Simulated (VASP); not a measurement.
A run of VASP 6.6.1:

INCAR

```
SYSTEM = GaSb
  ALGO = Normal
  DIPOL = 0.5 0.5 0.389
  EDIFF = 1E-6
  ENCUT = 400
  GGA = PE
  GGA_COMPAT = .FALSE.
  IDIPOL = 3
  ISIF = 2
  ISMEAR = 0
  IVDW = 12
  LASPH = .TRUE.
  LCHARG = .TRUE.
  LDIPOL = .TRUE.
  LELF = .TRUE.
  LREAL = .FALSE.
  LVACPOTAV = .TRUE.
  LVHAR = .TRUE.
  LWAVE = .FALSE.
  NBANDS = 26
  NELM = 120
  NELMDL = -8
  PREC = Accurate
  SIGMA = 0.05
```

The input KPOINTS:

```
k-points
0
G
  6 6 1
  0 0 0
```

File POSCAR:

```
GaSb
1.0
    4.3491655207      0.0000000000      0.0000000000
   -2.1745827604      3.7664878262      0.0000000000
    0.0000000000      0.0000000000     18.9102906451
Ga Sb
2 2
Direct
    0.3333333333      0.6666666667      0.2752546442
    0.6666666667      0.3333333333      0.5399330363
    0.6666666667      0.3333333333      0.2379656709
    0.3333333333      0.6666666667      0.5026440630
```

Potentials or basis: VASP PAW PBE potentials, release 64 (Ga_d, Sb).

Run with:

```bash
$ cat potpaw_PBE.64/Ga_d/POTCAR potpaw_PBE.64/Sb/POTCAR > POTCAR
$ mpirun -np 1 vasp_std > vasp.out
```

Hardware: 1 thread of Intel Xeon 8481C, with other jobs on the host.

**Question.** How long does it take, and how much memory?

**Answer.** Wall time 60 s on 1 thread of Intel Xeon 8481C, with other jobs on the host, peak memory 0.3 GiB. Counts: scf iterations 23, k points 7.
